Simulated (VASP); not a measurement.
## MgSe: single point with RPBE

MgSe:

```
Se Mg
1.0
     0.00000    2.96893    2.96893
     2.96893    0.00000    2.96893
     2.96893    2.96893    0.00000
Se Mg
1 1
Direct
  0.75000 0.75000 0.75000
  0.00000 0.00000 0.00000
```

```yaml
Program: VASP 6.6.1
Task: single point
Functional: RPBE
Potentials_or_basis: VASP PAW PBE potentials, release 64 (Se, Mg)
Cutoff: 600 eV
k_mesh: 8 × 8 × 8
Occupations: gaussian, width 0.1 eV
Spin: no spin polarisation
```

| Property | Result |
| --- | --- |
| Pressure | 2.8 GPa |
| Band gap on the k mesh | 2.86 eV |

Levels at points of the mesh, in eV from the valence-band top:
```csv
k point,band 1,band 2,band 3,band 4,band 5,band 6,band 7,band 8,band 9
"(0.00, 0.00, 0.00)",-11.57,0.00,0.00,0.00,2.86,7.21,7.21,7.21,10.32
"(0.50, 0.00, 0.00)",-11.01,-3.16,-0.36,-0.36,4.40,7.03,7.03,8.39,11.82
"(0.50, 0.50, 0.00)",-10.83,-2.90,-1.10,-1.10,3.59,5.03,10.93,11.46,11.46
```

Wall time 21 s on 1 thread of Intel(R) Xeon(R) Platinum 8259CL CPU @ 2.50GHz (Skylake/Cascade Lake) (shared host), peak memory 0.21 GiB.

Caveat: the PAW data sets were made with another functional, which shifts forces and pressure a little.
